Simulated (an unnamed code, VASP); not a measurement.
# One calculation of GaP, two programs

```
Ga P
1.0
     1.94228    1.12138    6.43505
    -1.94228    1.12138    6.43505
     0.00000   -2.24275    6.43505
Ga P
2 2
Direct
  0.43558 0.43558 0.43558
  0.56442 0.56442 0.56442
  0.05751 0.05751 0.05751
  0.94249 0.94249 0.94249
```

Alike in both runs: task single point; functional r2SCAN; k mesh 12 × 12 × 12; occupations gaussian, width 0.02 eV; no spin polarisation.

|  | VASP | unnamed code |
| --- | --- | --- |
| version | VASP 6.6.1 | unnamed code |
| potentials or method | VASP PAW PBE potentials, release 64 (Ga_d, P) | scalar-relativistic, plane waves, PAW |
| plane-wave cutoff (eV) | 520 | 500 |
| valence electrons in the cell | 36 | 36 |

```csv
,VASP,unnamed code,unnamed code less VASP
gap on the k mesh at the Fermi level (eV),1.05,1.05,-0.007
least direct gap on the mesh (eV),1.50,1.49,0.000
pressure (GPa),-2.5,-2.4,+0.10
"traceless stress, the component that is largest in VASP (GPa)",-0.17,-0.01,+0.153
rms of the force components (eV/Å),0.024,0.004,-0.0193
```

VASP's potentials were made for PBE, not for r2SCAN. Atom by atom the forces differ by 0.026 eV/Å (rms over components).

Time and hardware:

|  | VASP | unnamed code |
| --- | --- | --- |
| wall time | not given | 247 s |
| run on | 1 core | 1 thread |
| processor | AMD EPYC 9R45 (Zen 5) | Intel Xeon Platinum 8259CL (Skylake/Cascade Lake) |
| launch command | `mpirun -np 1 vasp_std > vasp.out` | `dft run input.yaml --threads 1 --pin off --max-ram 2560MiB --backend cpu --events-out ev --progress --plain --runs-dir out` |

Each run was timed once on a shared host, so it is rough. A run may also have computed things that aren't shown. The unnamed code was a development build. These times show the scale of the cost.
